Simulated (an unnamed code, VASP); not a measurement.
TePb in VASP and in the unnamed code

The input POSCAR:

```
TePb
1.0
    0.0000000000      3.2310000000      3.2310000000
    3.2310000000      0.0000000000      3.2310000000
    3.2310000000      3.2310000000      0.0000000000
Pb Te
1 1
Direct
    0.0000000000      0.0000000000      0.0000000000
    0.5000000000      0.5000000000      0.5000000000
```

INCAR.step1

```
SYSTEM = TePb
ALGO = Normal
EDIFF = 1E-5
ENCUT = 520
GGA = PE
ISIF = 2
ISMEAR = -1
LASPH = .True.
LCHARG = .False.
LREAL = .False.
LWAVE = .True.
NBANDS = 17
NELM = 80
PREC = Accurate
SIGMA = 0.05
```

The input INCAR.step2:

```
SYSTEM = TePb
AEXX = 0.25
ALGO = Normal
EDIFF = 1E-6
ENCUT = 520
GGA = PE
HFSCREEN = 0.3
ISIF = 2
ISMEAR = -1
ISTART = 1
LASPH = .True.
LCHARG = .False.
LHFCALC = .True.
LREAL = .False.
LWAVE = .False.
NBANDS = 17
NELM = 80
PREC = Accurate
PRECFOCK = Normal
SIGMA = 0.05
```

KPOINTS

```
k-points
0
Gamma
  4 4 4
  0 0 0
```

File input.yaml:

```yaml
crystal:
  lattice:
    - [0.0, 3.231, 3.231]
    - [3.231, 0.0, 3.231]
    - [3.231, 3.231, 0.0]
  atoms:
    - { symbol: Pb, position: [0.0, 0.0, 0.0] }
    - { symbol: Te, position: [0.5, 0.5, 0.5] }
hamiltonian:
  xc: { exchange: pbe, correlation: pbe, exx: { coeff: 0.25, omega: 0.3 } }
  pseudopotentials: { kind: paw }
kpoints:
  mp_grid: { grid: [4, 4, 4] }
scf:
  occupations: { method: fermi_dirac, width: 0.05 }
output:
  forces: true
  stress: true
  eigenvalues: true
  write_density: true
  write_potential: true
  elf: true
  volumetric_format: npy
```

Alike in both runs: task single point; functional PBE-based screened hybrid with a share of 0.25 of exact exchange and HFSCREEN = 0.3; k mesh 4 × 4 × 4; occupations fermi-dirac, width 0.05 eV; no spin polarisation.

|  | VASP | unnamed code |
| --- | --- | --- |
| version | VASP 6.6.1 | unnamed code |
| potentials or method | VASP PAW PBE potentials, release 64 (Pb_d, Te) | unnamed-code PAW |
| plane-wave cutoff (eV) | 520 | 420 |
| valence electrons in the cell | 20 | 30 |

|  | VASP | unnamed code | unnamed code less VASP |
| --- | --- | --- | --- |
| gap on the k mesh at the Fermi level (eV) | 0.96 | 1.00 | +0.039 |
| least direct gap on the mesh (eV) | 0.96 | 1.00 | +0.039 |
| pressure (GPa) | 1.1 | 1.3 | +0.20 |

VASP's potentials were made for PBE, not for PBE-based screened hybrid. VASP's potentials hold 20 valence electrons a cell and the unnamed code's 30, so a difference there can come from the potentials and not from the codes.

The k mesh is coarse, so the values compare programs but aren't converged. Spin-orbit coupling is off throughout.

Cost of the runs:

|  | VASP | unnamed code |
| --- | --- | --- |
| wall time | not given | 13 s |
| run on | 1 core | 2 threads |
| processor | Intel Xeon 8259CL | Arm Neoverse V1 |
| launch command | `mpirun -np 1 vasp_std > vasp.out` | `dft run input.yaml --threads 2 --pin off --max-ram 5632MiB --backend cpu --events-out ev --progress --plain --runs-dir out` |

Each time is that of a single run on a shared host, so it is rough. A run may also have computed things that aren't shown. The unnamed code was a development build. These times show the scale of the cost.
